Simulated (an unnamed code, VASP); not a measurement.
## C in VASP and in the unnamed code

Contents of INCAR:

```
SYSTEM = C
ALGO = Normal
EDIFF = 1E-6
ENCUT = 520
GGA = PS
ISIF = 2
ISMEAR = 0
LASPH = .True.
LCHARG = .False.
LREAL = .False.
LWAVE = .False.
NBANDS = 16
NELM = 100
PREC = Accurate
SIGMA = 0.15
```

KPOINTS

```
k-points
0
Gamma
  21 21 6
  0 0 0
```

POSCAR

```
C
1.0
    1.3178378596     -2.1633366638      0.0000000000
    1.3178378596      2.1633366638      0.0000000000
    0.0000000000      0.0000000000      7.4965091388
C
4
Direct
    0.0833216498      0.9166783502      0.7498439858
    0.5833216498      0.4166783502      0.2501560142
    0.9166783502      0.0833216498      0.2501560142
    0.4166783502      0.5833216498      0.7498439858
```

Input for the unnamed code:

```yaml
crystal:
  lattice:
    - [1.3178378596, -2.1633366638, 0.0]
    - [1.3178378596, 2.1633366638, 0.0]
    - [0.0, 0.0, 7.4965091388]
  atoms:
    - { symbol: C, position: [0.0833216498, 0.9166783502, 0.7498439858] }
    - { symbol: C, position: [0.5833216498, 0.4166783502, 0.2501560142] }
    - { symbol: C, position: [0.9166783502, 0.0833216498, 0.2501560142] }
    - { symbol: C, position: [0.4166783502, 0.5833216498, 0.7498439858] }
basis:
  ecutwfc: 520.0
kpoints:
  mp_grid: { grid: [21, 21, 6] }
hamiltonian:
  xc: pbesol
  pseudopotentials: { kind: paw, paw: { folder: soft_1 } }
scf:
  occupations: { method: gaussian, width: 0.15 }
output:
  forces: true
  stress: true
  eigenvalues: true
```

Change from the starting cell: volume 10.686 Å^3 an atom, stretch along a over the lengths across it, relative to the relaxed cell 1.0549.

Alike in both runs: task single point; functional PBEsol; k mesh 21 × 21 × 6; occupations gaussian, width 0.15 eV; no spin polarisation.

```csv
,VASP,unnamed code
version,VASP 6.6.1,unnamed code
potentials or method,"VASP PAW PBE potentials, release 64 (C)","scalar-relativistic, plane waves, PAW"
plane-wave cutoff (eV),520,520
valence electrons in the cell,16,16
```

The unnamed code gave:

| Item | Value |
| --- | --- |
| gap on the k mesh at the Fermi level (eV) | 0.15 |
| least direct gap on the mesh (eV) | 0.15 |
| pressure (GPa) | -26.1 |
| traceless stress, the component that is largest in VASP (GPa) | -30.27 |
| rms of the force components (eV/Å) | 0.109 |

Q: Estimate VASP's values.

A: gap on the k mesh at the Fermi level (eV): 0.15; least direct gap on the mesh (eV): 0.15; pressure (GPa): -25.6; traceless stress, the component that is largest in VASP (GPa): -30.07; rms of the force components (eV/Å): 0.119.

VASP's potentials were made for PBE, not for PBEsol, and the unnamed code warns of the same on its side. Atom by atom the forces differ by 0.010 eV/Å (rms over components).

Run times:

|  | VASP | unnamed code |
| --- | --- | --- |
| wall time | not given | 19 s |
| run on | 1 core | 2 threads |
| processor | Intel Xeon 6975P-C (Granite Rapids) | Arm Neoverse N1 |
| launch command | `mpirun -np 1 vasp_std > vasp.out` | `dft run input.yaml --threads 2 --pin off --max-ram 4096MiB --backend cpu --events-out ev --progress --plain --runs-dir out` |

Each run was timed once on a shared host, so it is rough. A time includes anything else that the run computed. The unnamed code was a development build.
